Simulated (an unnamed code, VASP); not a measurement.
## Si3BTe2 in VASP and in the unnamed code

File INCAR:

```
SYSTEM = Si3BTe2
ALGO = Normal ; EDIFF = 1E-7
EDIFFG = -0.01 ; ENCUT = 600
GGA = PE ; IBRION = 2
ISIF = 3 ; ISMEAR = 0
LASPH = .True. ; LCHARG = .False.
LREAL = .False. ; LWAVE = .False.
NELM = 80 ; NSW = 100
PREC = Accurate ; SIGMA = 0.1
```

Contents of KPOINTS:

```
k-points
0
Gamma
  10 10 4
  0 0 0
```

File POSCAR:

```
Si3BTe2
1.0
    3.6180024001      0.0000000000      0.0000000000
    0.0000000000      3.6180024001      0.0000000000
    0.0000000000      0.0000000000     11.5695326145
Si B Te
3 1 2
Direct
    0.5000000000      0.5000000000      0.7587815846
    0.5000000000      0.5000000000      0.2412184154
    0.0000000000      0.0000000000      0.5000000000
    0.0000000000      0.0000000000      0.0000000000
    0.5000000000      0.5000000000      0.5000000000
    0.5000000000      0.5000000000      0.0000000000
```

Input for the unnamed code:

```yaml
crystal:
  lattice:
    - [3.6180024001, 0.0, 0.0]
    - [0.0, 3.6180024001, 0.0]
    - [0.0, 0.0, 11.5695326145]
  atoms:
    - { symbol: Si, position: [0.5, 0.5, 0.7587815846] }
    - { symbol: Si, position: [0.5, 0.5, 0.2412184154] }
    - { symbol: Si, position: [0.0, 0.0, 0.5] }
    - { symbol: B, position: [0.0, 0.0, 0.0] }
    - { symbol: Te, position: [0.5, 0.5, 0.5] }
    - { symbol: Te, position: [0.5, 0.5, 0.0] }
basis:
  ecutwfc: 420
kpoints:
  mp_grid: { grid: [10, 10, 4] }
hamiltonian:
  xc: pbe
scf:
  occupations: { method: gaussian, width: 0.1 }
output:
  forces: true
  stress: true
  eigenvalues: true
  write_density: true
  write_potential: true
  elf: true
  volumetric_format: npy
relax:
  adjacent_minimum: "off"
  f_tol: 0.01
  max_steps: 80
  cell: { stress_tol: 0.05 }
```

Alike in both runs: task relaxation of cell and atoms; functional PBE; k mesh 10 × 10 × 4; occupations gaussian, width 0.1 eV; no spin polarisation.

|  | VASP | unnamed code |
| --- | --- | --- |
| version | VASP 6.6.1 | unnamed code |
| potentials or method | VASP PAW PBE potentials, release 64 (Si, B, Te) | scalar-relativistic, plane waves, PAW |
| plane-wave cutoff (eV) | 600 | 420 |
| valence electrons in the cell | 27 | 47 |

The unnamed code gave:

| Property | Result |
| --- | --- |
| gap on the k mesh at the Fermi level, each at its own relaxed structure (eV) | none |
| relaxed volume (Å³/atom) | 25.05 |
| relaxed length of the cell vector where the two differ most in proportion (Å) | 11.309 |

Question: What did VASP give for the same quantities?

Answer: gap on the k mesh at the Fermi level, each at its own relaxed structure (eV): none; relaxed volume (Å³/atom): 25.09; relaxed length of the cell vector where the two differ most in proportion (Å): 11.320.

A gap of «none» marks a metal or a gap that the smearing closes. VASP's potentials hold 27 valence electrons a cell and the unnamed code's 47, so a difference there can come from the potentials and not from the codes.

Spin-orbit coupling is off throughout. Noted on VASP's run: too few bands were computed for a metal, which touches its energy and stress.

Time and hardware:

|  | VASP | unnamed code |
| --- | --- | --- |
| wall time | not given | 68 s |
| run on | 1 core | 1 thread |
| processor | Intel Xeon 6975P-C (Granite Rapids) | Intel Xeon 6975P-C (Granite Rapids) |
| launch command | `mpirun -np 1 vasp_std > vasp.out` | `dft run input.yaml --threads 1 --pin off --max-ram 2560MiB --backend cpu --events-out ev --progress --plain --runs-dir out` |

Each time is that of a single run on a shared host, so it is rough. The unnamed code's time covers its whole relaxation, of 6 steps. The unnamed code was a development build. These times show the scale of the cost.
